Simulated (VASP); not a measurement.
Ni3TeO6, 10 atoms in the cell. The cell holds a slab with vacuum, 10 atoms: a = 5.132 Å, b = 5.117 Å, c = 16.118 Å, α = 90.00°, β = 90.00°, γ = 59.91°. 

```yaml
Program: VASP 6.6.1
Task: single point
Functional: r2SCAN
Potentials_or_basis: VASP PAW PBE potentials, release 64 (Te, Ni, O)
Cutoff: 580 eV
k_mesh: 4 × 4 × 1
Occupations: fermi-dirac, width 0.1 eV
Spin: collinear spin, ferrimagnetic start
Starting_moments: "[0.0, 2.0, 2.0, -2.0, 0.0, 0.0, 0.0, 0.0, 0.0, 0.0] μB"
Hubbard_terms: Ni d U = 5.46 eV
Dipole_correction: no
Further_INCAR_settings: ALGO = Normal; EDIFF = 1e-06; NBANDS = 51
```

Potentials or basis: VASP PAW PBE potentials, release 64 (Te, Ni, O).

Launch:

```sh
$ cat potpaw_PBE.64/Te/POTCAR potpaw_PBE.64/Ni/POTCAR potpaw_PBE.64/O/POTCAR > POTCAR
$ cp INCAR.step1 INCAR
$ mpirun -np 4 vasp_std > vasp.out
$ cp INCAR.step2 INCAR
$ mpirun -np 4 vasp_std > vasp.out
```

Hardware: 4 MPI ranks on Intel(R) Xeon(R) 6975P-C (Granite Rapids) (shared host).

Task: How long does it take, and how much memory?

Result: Wall time 15 min on 4 MPI ranks on Intel(R) Xeon(R) 6975P-C (Granite Rapids), on a shared host, peak memory 1 GiB a rank. Counts: k points 10.
